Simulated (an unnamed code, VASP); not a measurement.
One calculation of ZnO2, two programs

```
CELL_PARAMETERS angstrom
4.87266 0.00000 0.00000
0.00000 4.87266 0.00000
0.00000 0.00000 4.87266
ATOMIC_POSITIONS crystal
Zn 0.50000 0.50000 0.00000
Zn 0.50000 0.00000 0.50000
Zn 0.00000 0.50000 0.50000
Zn 0.00000 0.00000 0.00000
O 0.08773 0.91227 0.41227
O 0.91227 0.41227 0.08773
O 0.41227 0.08773 0.91227
O 0.58773 0.58773 0.58773
O 0.91227 0.08773 0.58773
O 0.08773 0.58773 0.91227
O 0.58773 0.91227 0.08773
O 0.41227 0.41227 0.41227
```

Alike in both runs: functional r2SCAN; k mesh 4 × 4 × 4; occupations gaussian, width 0.1 eV; no spin polarisation.

The unnamed code relaxed the structure, and its values are those at the end. VASP's run is a single point on that final structure, the one shown.

|  | VASP | unnamed code |
| --- | --- | --- |
| version | VASP 6.6.1 | unnamed code |
| potentials or method | VASP PAW PBE potentials, release 64 (Zn, O) | scalar-relativistic, plane waves, PAW |
| plane-wave cutoff (eV) | 660 | 500 |
| valence electrons in the cell | 96 | 96 |

```tsv
	VASP	unnamed code	unnamed code less VASP
gap on the k mesh at the Fermi level (eV)	2.91	2.93	+0.027
least direct gap on the mesh (eV)	3.02	3.04	+0.024
pressure (GPa)	1.5	0.0	-1.45
rms of the force components (eV/Å)	0.104	0.006	-0.0970
```

VASP's potentials were made for PBE, not for r2SCAN. The functional is the same, so the differences come from potentials, cutoffs and numerics.

Cost of the runs:

|  | unnamed code | VASP |
| --- | --- | --- |
| wall time | 51 s | not given |
| run on | 2 threads | 1 core |
| processor | Arm Neoverse V1 | virtual AMD Turin |
| launch command | `dft run input.yaml --threads 2 --pin off --max-ram 5120MiB --backend cpu --events-out ev --progress --plain --runs-dir out` | `mpirun -np 1 vasp_std > vasp.out` |

Each run was timed once on a host shared with other jobs, which can slow it. The unnamed code's time covers its whole relaxation, of 6 steps. The unnamed code was a development build. These times show the scale of the cost.
